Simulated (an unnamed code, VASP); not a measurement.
## P: VASP beside the unnamed code

```
CELL_PARAMETERS angstrom
2.71512 1.56757 4.64410
-2.71512 1.56757 4.64410
0.00000 -3.13515 4.64410
ATOMIC_POSITIONS crystal
P 0.75000 0.75000 0.75000
P 0.25000 0.25000 0.25000
P 0.00000 0.00000 0.00000
P 0.50000 0.50000 0.50000
P 0.12282 0.37718 0.75000
P 0.75000 0.12282 0.37718
P 0.37718 0.75000 0.12282
P 0.25000 0.87718 0.62282
P 0.87718 0.62282 0.25000
P 0.62282 0.25000 0.87718
```

Alike in both runs: task single point; functional PBE; k mesh 6 × 6 × 6; occupations gaussian, width 0.1 eV; no spin polarisation.

```csv
,VASP,unnamed code
version,VASP 6.6.1,unnamed code
potentials or method,"VASP PAW PBE potentials, release 64 (P)","scalar-relativistic, plane waves, PAW"
plane-wave cutoff (eV),520,420
valence electrons in the cell,50,50
```

The unnamed code gave:

* gap on the k mesh at the Fermi level (eV): none
* rms of the force components (eV/Å): 0.122

What did VASP give for the same quantities?

gap on the k mesh at the Fermi level (eV): none; rms of the force components (eV/Å): 0.106.

Atom by atom the forces differ by 0.016 eV/Å (rms over components). A gap of «none» marks a metal or a gap that the smearing closes. With one functional, cell and mesh, what is left measures potentials, basis and numerics.

Cost of the runs:

|  | VASP | unnamed code |
| --- | --- | --- |
| wall time | not given | 10 s |
| run on | 1 core | 1 thread |
| processor | Intel Xeon Platinum 8488C (Sapphire Rapids) | Arm Neoverse V1 |
| launch command | `mpirun -np 1 vasp_std > vasp.out` | `dft run input.yaml --threads 1 --pin off --max-ram 2560MiB --backend cpu --events-out ev --progress --plain --runs-dir out` |

Each time is that of a single run on a host shared with other jobs, which can slow it. A run may also have computed things that aren't shown. The unnamed code was a development build.
